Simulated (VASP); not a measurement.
# LiSi54 (a cell with a defect) in VASP: further runs

The runs below take LiSi54 (a cell with a defect) through single point, with PBE.

Everything below comes from runs of VASP 6.6.1. Logs are shortened: lines on timing, memory, paths and dates and some standing lists are left out, and cuts for length are marked.

## Step 1: The cell of the first run

The cell holds a defect, 55 atoms: a = 11.604 Å, b = 11.604 Å, c = 11.604 Å, α = 60.00°, β = 60.00°, γ = 60.00°.

## Step 2: Single point, PBE

File INCAR:

```
SYSTEM = LiSi54
ALGO = Normal
EDIFF = 1E-6
ENCUT = 520
GGA = PE
ISIF = 2
ISMEAR = 0
LASPH = .True.
LCHARG = .False.
LREAL = Auto
LUSENCCL = .False.
LWAVE = .False.
NBANDS = 142
NELECT = 218.0
NELM = 100
PREC = Accurate
SIGMA = 0.02
```

File KPOINTS:

```
k-points
0
Gamma
  2 2 2
  0 0 0
```

File POSCAR:

```
LiSi54
1.0
   -8.2051406323      0.0000000000      8.2051406323
   -8.2051406323     -8.2051406323      0.0000000000
    0.0000000000     -8.2051406323      8.2051406323
Si Li
54 1
Direct
    0.2500136917      0.9203749013      0.2500436729
    0.2504316004      0.5832921963      0.2504602410
    0.2484992143      0.2543962491      0.2485295611
    0.2500125338      0.9203742310      0.5795240098
    0.2500656713      0.5844245961      0.5827330955
    0.2501623789      0.2504541472      0.5827819064
    0.2615277539      0.9124193400      0.9130043391
    0.2504313566      0.5832909775      0.9157726646
    0.2501632930      0.2504544519      0.9165584524
    0.5794918958      0.9203739263      0.2500437947
    0.5827001893      0.5844236211      0.2500991868
    0.5827505236      0.2504543300      0.2501940054
    0.5823839242      0.9179037067      0.5824190241
    0.5827000065      0.5844239258      0.5827332784
    0.5828551532      0.2513262834      0.5828872062
    0.5823838633      0.9179048645      0.9172484467
    0.5848953376      0.5796606924      0.9176991398
    0.5827497924      0.2504528675      0.9165584524
    0.9129674110      0.9124187306      0.2615644382
    0.9157329943      0.5832929884      0.2504645675
    0.9165181728      0.2504578035      0.2501965039
    0.9172098733      0.9179049254      0.5824206085
    0.9176620898      0.5796614236      0.5849310469
    0.9165184775      0.2504560363      0.5827848923
    0.9129669235      0.9124173900      0.9130045828
    0.9176630039      0.5796618502      0.9177006632
    0.9176397258      0.2469564010      0.9176799445
    0.1659835658      0.1697507163      0.1660258564
    0.1692521265      0.8326051687      0.1692919795
    0.1653111824      0.5039401133      0.1653524980
    0.1659844799      0.1697508992      0.4981947517
    0.1666790444      0.8340626086      0.4996063058
    0.1671516140      0.5002743626      0.5002819189
    0.1693741232      0.1647835864      0.8329003495
    0.1692524312      0.8326037671      0.8288076103
    0.1671519797      0.5002739970      0.8322480754
    0.4981631861      0.1697473648      0.1660232360
    0.4995749840      0.8340579774      0.1667160944
    0.5002519986      0.5002723517      0.1671868968
    0.4999630334      0.1675714118      0.4999935021
    0.4995744965      0.8340589524      0.4996047214
    0.4996122777      0.5010551536      0.4996443308
    0.4999629725      0.1675718384      0.8324273533
    0.5084630096      0.8288544712      0.8313193894
    0.5002514502      0.5002707064      0.8322452723
    0.8328655542      0.1647810879      0.1694120872
    0.8287712916      0.8326004765      0.1692920405
    0.8322115739      0.5002741798      0.1671870187
    0.8323956049      0.1675711681      0.4999944771
    0.8312840457      0.8288548368      0.5084968908
    0.8322122443      0.5002727782      0.5002825282
    0.8328647620      0.1647798082      0.8328988870
    0.8312832535      0.8288544103      0.8313198159
    0.8344101347      0.4966557775      0.8344453565
    0.0126794902     -0.0381977609      0.0127345776
```

Potentials or basis: VASP PAW PBE potentials, release 64 (Si, Li_sv).

Started as:

```bash
$ cat potpaw_PBE.64/Si/POTCAR potpaw_PBE.64/Li_sv/POTCAR > POTCAR
$ mpirun -np 1 vasp_std > vasp.out
```

OUTCAR:

```text
SYSTEM = LiSi54
   EDIFF = 1E-6
   ENCUT = 520
   GGA = PE
   ISIF = 2
   ISMEAR = 0
   LASPH = .True.
   LREAL = Auto
   NELECT = 218.0
   NELM = 100
   PREC = Accurate

 ion  position               nearest neighbor table
   1  0.250  0.920  0.250-  29 2.36  28 2.36  38 2.36  32 2.36
   2  0.250  0.583  0.250-  29 2.36  30 2.36  39 2.37  33 2.37
   3  0.248  0.254  0.249-  30 2.36  37 2.37  28 2.37  31 2.37
   4  0.250  0.920  0.580-  35 2.36  31 2.36  41 2.36  32 2.36
   5  0.250  0.584  0.583-  36 2.36  33 2.36  42 2.36  32 2.37
   6  0.250  0.250  0.583-  31 2.36  40 2.37  33 2.37  34 2.37
   7  0.262  0.912  0.913-  44 2.34  55 2.38  34 2.39  35 2.43  29 2.43
   8  0.250  0.583  0.916-  35 2.36  30 2.36  45 2.37  36 2.37
   9  0.250  0.250  0.917-  28 2.36  43 2.37  36 2.37  34 2.37
  10  0.579  0.920  0.250-  47 2.36  37 2.36  38 2.36  41 2.36
  11  0.583  0.584  0.250-  48 2.36  39 2.36  42 2.36  38 2.37
  12  0.583  0.250  0.250-  37 2.36  40 2.37  39 2.37  46 2.37
  13  0.582  0.918  0.582-  50 2.36  44 2.36  41 2.36  40 2.37
  14  0.583  0.584  0.583-  45 2.36  51 2.36  42 2.36  41 2.37
  15  0.583  0.251  0.583-  43 2.36  49 2.36  40 2.36  42 2.37
  16  0.582  0.918  0.917-  53 2.36  44 2.36  38 2.36  43 2.37
  17  0.585  0.580  0.918-  44 2.36  54 2.36  45 2.36  39 2.36
[... 22 lines left out ...]
  40  0.500  0.168  0.500-  15 2.36  13 2.37  12 2.37   6 2.37
  41  0.500  0.834  0.500-  13 2.36  10 2.36   4 2.36  14 2.37
  42  0.500  0.501  0.500-  11 2.36  14 2.36   5 2.36  15 2.37
  43  0.500  0.168  0.832-  15 2.36  16 2.37  18 2.37   9 2.37
  44  0.508  0.829  0.831-   7 2.34  16 2.36  13 2.36  17 2.36
  45  0.500  0.500  0.832-  14 2.36  17 2.36   8 2.37  18 2.37
  46  0.833  0.165  0.169-  21 2.37  12 2.37  27 2.39  19 2.39
  47  0.829  0.833  0.169-  10 2.36  20 2.36  19 2.43  25 2.43  55 2.59
  48  0.832  0.500  0.167-  11 2.36  26 2.36  20 2.37  21 2.37
  49  0.832  0.168  0.500-  15 2.36  22 2.37  21 2.37  24 2.37
  50  0.831  0.829  0.508-  19 2.34  22 2.36  13 2.36  23 2.36
  51  0.832  0.500  0.500-  14 2.36  23 2.36  20 2.37  24 2.37
  52  0.833  0.165  0.833-  24 2.37  18 2.37  27 2.39  25 2.39
  53  0.831  0.829  0.831-  25 2.34  22 2.36  16 2.36  26 2.36
  54  0.834  0.497  0.834-  26 2.36  23 2.36  17 2.36  27 2.37
  55  0.013  0.962  0.013-  25 2.38  19 2.38   7 2.38  47 2.59  35 2.59  29 2.59  27 2.70

  LATTYP: Found a face centered cubic cell.
 ALAT       =    16.4102812646

  Lattice vectors:

 A1 = (  -8.2051406323,   0.0000000000,   8.2051406323)
 A2 = (  -8.2051406323,  -8.2051406323,   0.0000000000)
 A3 = (   0.0000000000,  -8.2051406323,   8.2051406323)

Analysis of symmetry for initial positions (statically):
=====================================================================
 Subroutine PRICEL returns:
 Original cell was already a primitive cell.

 Routine SETGRP: Setting up the symmetry group for a
 face centered cubic supercell.

 Subroutine GETGRP returns: Found  2 space group operations
 (whereof  1 operations were pure point group operations)
 out of a pool of 48 trial point group operations.

The static configuration has the point symmetry C_1 .
 The point group associated with its full space group is C_1h.

Analysis of symmetry for dynamics (positions and initial velocities):
=====================================================================
 Subroutine PRICEL returns:
 Original cell was already a primitive cell.

 Routine SETGRP: Setting up the symmetry group for a
 face centered cubic supercell.

 Subroutine GETGRP returns: Found  2 space group operations
 (whereof  1 operations were pure point group operations)
 out of a pool of 48 trial point group operations.

The dynamic configuration has the point symmetry C_1 .
 The point group associated with its full space group is C_1h.

 Subroutine INISYM returns: Found  2 space group operations
 (whereof  1 operations are pure point group operations),
 and found     1 'primitive' translations

----------------------------------------------------------------------------------------

                                     Primitive cell

  volume of cell :    1104.8112

  direct lattice vectors                    reciprocal lattice vectors
    -8.205140632  0.000000000  8.205140632    -0.060937408  0.060937408  0.060937408
[... 125 lines left out ...]
Automatic generation of k-mesh.
 Grid dimensions read from file:
 generate k-points for:    2    2    2

 Generating k-lattice:

  Cartesian coordinates                     Fractional coordinates (reciprocal lattice)
    -0.030468704  0.030468704  0.030468704     0.500000000  0.000000000  0.000000000
    -0.030468704 -0.030468704 -0.030468704     0.000000000  0.500000000  0.000000000
     0.030468704 -0.030468704  0.030468704     0.000000000  0.000000000  0.500000000

  Length of vectors
     0.052773343  0.052773343  0.052773343

  Shift w.r.t. Gamma in fractional coordinates (k-lattice)
     0.000000000  0.000000000  0.000000000

 Subroutine IBZKPT returns following result:
 ===========================================

 Found      6 irreducible k-points:

 Following reciprocal coordinates:
            Coordinates               Weight
  0.000000  0.000000  0.000000      1.000000
  0.500000  0.000000  0.000000      1.000000
  0.000000  0.500000  0.000000      1.000000
  0.000000  0.000000  0.500000      2.000000
  0.500000  0.500000  0.000000      1.000000
  0.000000  0.500000  0.500000      2.000000
   k-points           NKPTS =      6   k-points in BZ     NKDIM =      6   number of bands    NBANDS=    142
   number of dos      NEDOS =    301   number of ions     NIONS =     55
   total plane-waves  NPLWV = 729000
   dimension x,y,z NGX =    90 NGY =   90 NGZ =   90
   dimension x,y,z NGXF=   180 NGYF=  180 NGZF=  180
   ions per type =              54   1
   NGX,Y,Z   is equivalent  to a cutoff of  12.89, 12.89, 12.89 a.u.
   NGXF,Y,Z  is equivalent  to a cutoff of  25.79, 25.79, 25.79 a.u.
 SYSTEM =  LiSi54
   PREC   = accura    normal or accurate (medium, high low for compatibility)
   ISTART =      0    job   : 0-new  1-cont  2-samecut
   ICHARG =      2    charge: 1-file 2-atom 10-const
   ISPIN  =      1    spin polarized calculation?
   LNONCOLLINEAR =      F non collinear calculations
   LSORBIT =      F    spin-orbit coupling
   LASPH  =      T    aspherical Exc in radial PAW
   ENCUT  =  520.0 eV  38.22 Ry    6.18 a.u.  21.58 21.58 21.58*2*pi/ulx,y,z
   NELM   =    100;   NELMIN=  2; NELMDL= -5     # of ELM steps
   EDIFF  = 0.1E-05   stopping-criterion for ELM
   LREAL  =      T    real-space projection
   EDIFFG = 0.1E-04   stopping-criterion for IOM
   NSW    =      0    number of steps for IOM
   IBRION =     -1    ionic relax: 0-MD 1-quasi-New 2-CG
   NFREE  =      0    steps in history (QN), initial steepest desc. (CG)
   ISIF   =      2    stress and relaxation
   ISYM   =      2    0-nonsym 1-usesym 2-fastsym
   POTIM  = 0.5000    time-step for ionic-motion
   TEBEG  =    0.0;   TEEND  =   0.0 temperature during run
   PSTRESS=    0.0 pullay stress
   NELECT =     218.0000    total number of electrons
   NUPDOWN=      -1.0000    fix difference up-down
   EMIN   =  10.00;   EMAX   =-10.00  energy-range for DOS
   EFERMI =   0.00;   METHOD = LEGACY
   ISMEAR =     0;   SIGMA  =   0.02  broadening in eV -4-tet -1-fermi 0-gaus
   EFERMI_NEDOS =   21; number of points for ismear=-14 and -15
   IALGO  =     38    algorithm
   IMIX   =      4    mixing-type and parameters
     AMIX     =   0.40;   BMIX     =  1.00
     AMIX_MAG =   1.60;   BMIX_MAG =  1.00
  volume/ion in A,a.u.               =      20.09       135.56
  Fermi-wavevector in a.u.,A,eV,Ry     =   0.953084  1.801067 12.359100  0.908368
  Thomas-Fermi vector in A             =   2.081706
   LORBIT       =      0    0 simple, 1 ext, 2 COOP (PROOUT), +10 PAW based schemes
   GGA     = PE    functional components
   LHFCALC =     F    Hartree Fock is set to
   AEXX    =    0.0000 exact exchange contribution
   IVDW    =     0    specifies the selected vdW correction
   LEPSILON=     F    determine dielectric tensor
   LRPA    =     F    only Hartree local field effects (RPA)
 non-spin polarized calculation
 Gauss-broadening in eV      SIGMA  =   0.02
  energy-cutoff  :      520.00
  volume of cell :     1104.81
 maximum number of plane-waves:     29794
 NGX is ok and might be reduce to    90

 number of electron     218.0000008 magnetization

 Free energy of the ion-electron system (eV)
  ---------------------------------------------------
  ext. energy  EPLUGINS =         0.00000000
  ---------------------------------------------------
  free energy    TOTEN  =      -300.18598440 eV

  energy without entropy =     -300.18598440  energy(sigma->0) =     -300.18598440

 E-fermi :   5.7692     XC(G=0):  -9.3365

 val. band max:        5.6723433085   @ k =   0.0000   0.0000   0.0000
 cond. band min:       6.3907694948   @ k =   0.0000   0.5000   0.5000
 fundamental gap:      0.7184261863
 Fermi energy:         5.7692378930

 k-point     1 :       0.0000    0.0000    0.0000
  band No.  band energies     occupation
      1     -40.7792      2.00000
      2      -6.1436      2.00000
      3      -4.8321      2.00000
      4      -4.8303      2.00000
      5      -4.8303      2.00000
      6      -4.8153      2.00000
[... 733 lines left out ...]
    120       7.7403      0.00000
    121       7.7424      0.00000
 [bands above 121 left out]

------------------------ aborting loop because EDIFF is reached ----------------------------------------

  FORCE on cell =-STRESS in cart. coord.  units (eV):
  Direction    XX          YY          ZZ          XY          YZ          ZX
  --------------------------------------------------------------------------------------
  -------------------------------------------------------------------------------------
  Total       -6.2773126     -6.2779721     -6.2779721     -0.4684435     -0.4676095     -0.4684434
  in kB       -9.1032456     -9.1042019     -9.1042019     -0.6793283     -0.6781189     -0.6793281
  external PRESSURE =      -9.1038831 kB  Pullay stress =       0.0000000 kB

 VOLUME and BASIS-vectors are now :
 -----------------------------------------------------------------------------
  energy-cutoff  :      520.00
  volume of cell :     1104.81
      direct lattice vectors                 reciprocal lattice vectors
    -8.205140632  0.000000000  8.205140632    -0.060937408  0.060937408  0.060937408
    -8.205140632 -8.205140632  0.000000000    -0.060937408 -0.060937408 -0.060937408
     0.000000000 -8.205140632  8.205140632     0.060937408 -0.060937408  0.060937408

 POSITION                                       TOTAL-FORCE (eV/Angst)
 -----------------------------------------------------------------------------------
     -9.60320     -9.60345      4.10304         0.021480      0.021410     -0.011566
     -6.84082     -6.84106      4.10989         0.012504      0.011851      0.013970
     -4.12633     -4.12658      4.07819         0.023069      0.022162      0.022162
     -9.60319    -12.30688      6.80646         0.021480     -0.011566      0.021410
     -6.84711     -9.57669      6.83323         0.002853      0.005564      0.005564
     -4.10763     -6.83682      6.83442         0.006277      0.012646      0.003864
[... 47 lines left out ...]
    -10.92158    -10.92187     13.69319        -0.005077     -0.005433     -0.005433
     -7.99576     -7.99621      0.20853        -0.366500     -0.364863     -0.364863
 -----------------------------------------------------------------------------------
    total drift:                               -0.013971      0.033725     -0.073978

  FREE ENERGIE OF THE ION-ELECTRON SYSTEM (eV)
  ---------------------------------------------------
  free  energy   TOTEN  =      -300.1859843971 eV

  energy  without entropy=     -300.1859843971  energy(sigma->0) =     -300.18598440
```

Run time: 3.4 min. Hardware: 1 × NVIDIA H100 80GB with 1 thread of AMD EPYC 7R13 (Zen 3), shared host; peak memory 2.1 GiB.

What came out:

```
Free energy   : -300.1860 eV
Largest force : 0.633 eV/Å
```

Forces on the atoms (eV/Å):
```
Si   0.021  0.021 -0.012
Si   0.013  0.012  0.014
Si   0.023  0.022  0.022
Si   0.021 -0.012  0.021
Si   0.003  0.006  0.006
Si   0.006  0.013  0.004
Si   0.028  0.011  0.011
Si   0.013  0.014  0.012
Si   0.006  0.004  0.013
Si  -0.011  0.021  0.021
Si   0.006  0.003  0.006
Si   0.013  0.006  0.004
Si  -0.002 -0.002 -0.007
Si   0.006  0.006  0.003
Si   0.005  0.004  0.004
Si  -0.002 -0.007 -0.002
Si   0.009  0.005  0.005
Si   0.013  0.004  0.006
Si   0.011  0.027  0.011
Si   0.014  0.013  0.013
Si   0.004  0.006  0.013
Si  -0.007 -0.001 -0.001
Si   0.004  0.009  0.005
Si   0.004  0.013  0.006
Si   0.011  0.011  0.027
Si   0.004  0.005  0.009
Si  -0.030 -0.029 -0.029
Si   0.007  0.008  0.000
Si   0.034  0.035 -0.023
Si   0.018  0.018  0.018
Si   0.007  0.000  0.008
Si   0.005  0.010  0.010
Si   0.011  0.003  0.007
Si  -0.007  0.012  0.012
Si   0.034 -0.023  0.035
Si   0.011  0.007  0.003
Si   0.000  0.007  0.007
Si   0.010  0.005  0.010
Si   0.003  0.011  0.007
Si  -0.001 -0.001  0.001
Si   0.010  0.010  0.005
Si   0.004  0.004  0.004
Si  -0.001  0.001 -0.001
Si   0.005  0.007  0.007
Si   0.003  0.007  0.011
Si   0.012 -0.008  0.012
Si  -0.024  0.034  0.034
Si   0.007  0.011  0.003
Si   0.001 -0.001 -0.001
Si   0.007  0.005  0.007
Si   0.007  0.003  0.011
Si   0.012  0.012 -0.008
Si   0.007  0.007  0.005
Si  -0.005 -0.005 -0.005
Li  -0.366 -0.365 -0.365
```

Caveat: the cell carries a net charge on a neutralising background, which shifts energy and pressure; the cell is charged against a uniform background, so pressure and absolute levels hang on convention; the cutoff is under 1.25 times the usual one of these potentials, so pressure, stress and relaxed cells hold a basis-set (Pulay) error.

(Part 1 of 2 ends here.)
